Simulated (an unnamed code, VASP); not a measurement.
# Lu3Si: VASP beside the unnamed code

INCAR

```
ALGO = Normal
EDIFF = 1E-6
ENCUT = 520
GGA = PS
ISIF = 2
ISMEAR = -1
LASPH = True
LCHARG = False
LREAL = False
LWAVE = False
NBANDS = 48
NELM = 100
PREC = Accurate
SIGMA = 0.1
```

Contents of KPOINTS:

```
k-points
0
Gamma
  5 5 5
```

Contents of POSCAR:

```
Lu3Si
1.0
    4.5414190000      0.0000000000      0.0000000000
    0.0000000000      4.5414190000      0.0000000000
    0.0000000000      0.0000000000      4.5414190000
Lu Si
3 1
Direct
    0.0000000000      0.5000000000      0.5000000000
    0.5000000000      0.0000000000      0.5000000000
    0.5000000000      0.5000000000      0.0000000000
    0.0000000000      0.0000000000      0.0220195494
```

Input for the unnamed code:

```yaml
crystal:
  lattice:
    - [4.541419, 0.0, 0.0]
    - [0.0, 4.541419, 0.0]
    - [0.0, 0.0, 4.541419]
  atoms:
    - { symbol: Lu, position: [0.0, 0.5, 0.5] }
    - { symbol: Lu, position: [0.5, 0.0, 0.5] }
    - { symbol: Lu, position: [0.5, 0.5, 0.0] }
    - { symbol: Si, position: [0.0, 0.0, 0.02201954939634507] }
basis:
  ecutwfc: 420.0
kpoints:
  mp_grid:
    grid: [5, 5, 5]
hamiltonian:
  xc: pbesol
scf:
  occupations:
    method: fermi_dirac
output:
  forces: true
```

Alike in both runs: task single point; functional PBEsol; k mesh 5 × 5 × 5; no spin polarisation.

|  | VASP | unnamed code |
| --- | --- | --- |
| version | VASP 6.6.1 | unnamed code |
| potentials or method | VASP PAW PBE potentials, release 64 (Lu, Si), cutoff 520 eV | plane waves, PAW |
| occupations | fermi-dirac, width 0.1 eV | fermi-dirac |
| valence electrons in the cell | 79 | 79 |

```tsv
	VASP	unnamed code	unnamed code less VASP
rms of the force components (eV/Å)	0.085	0.084	-0.0012
```

VASP's potentials were made for PBE, not for PBEsol. Atom by atom the forces differ by 0.002 eV/Å (rms over components).

Spin-orbit coupling is off throughout.

Run times:

- unnamed code: 7.9 s of wall time on 1 thread of an Arm Neoverse V2.

Each time is that of a single run on a host shared with other jobs, which can slow it. A time includes anything else that the run computed. The unnamed code was a development build. These times show the scale of the cost.
